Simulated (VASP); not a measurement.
## AlPt2: single point with PBE

AlPt2:

```
Al Pt
1.0
     0.00000    2.91195    2.91195
     2.91195    0.00000    2.91195
     2.91195    2.91195    0.00000
Al Pt
1 2
Direct
  0.00000 0.00000 0.00000
  0.25000 0.25000 0.25000
  0.75000 0.75000 0.75000
```

The cell was generated, and may not be a known phase.

```json
{"Program": "VASP 6.6.1", "Task": "single point", "Functional": "PBE", "Potentials or basis": "VASP PAW PBE potentials, release 64 (Al, Pt)", "Cutoff": "500 eV", "k mesh": "14 × 14 × 14", "Occupations": "gaussian, width 0.1 eV", "Spin": "no spin polarisation"}
```

```yaml
Pressure: -0.1 GPa
Band_gap_on_the_k_mesh: zero (an odd number of electrons rules out a gap without spin polarisation)
```

Levels at points of the mesh, in eV from the Fermi level:
| k point | band 7 | band 8 | band 9 | band 10 | band 11 | band 12 | band 13 | band 14 | band 15 | band 16 |
| --- | --- | --- | --- | --- | --- | --- | --- | --- | --- | --- |
| (0.00, 0.00, 0.00) | -1.23 | -1.23 | -1.23 | 0.16 | 0.16 | 5.10 | 5.10 | 5.10 | 6.29 | 7.78 |
| (0.50, 0.00, 0.00) | -2.68 | -2.68 | -2.59 | -2.59 | -2.47 | -2.27 | 6.14 | 6.14 | 6.47 | 7.71 |
| (0.50, 0.50, 0.00) | -2.93 | -2.44 | -2.44 | -1.00 | 0.07 | 0.49 | 0.49 | 1.10 | 3.99 | 8.27 |

Wall time 50 s on 1 thread of Intel Xeon 8481C (shared host), peak memory 0.23 GiB.

Caveat: spin-orbit coupling is left out, which moves the levels of the heavy elements.
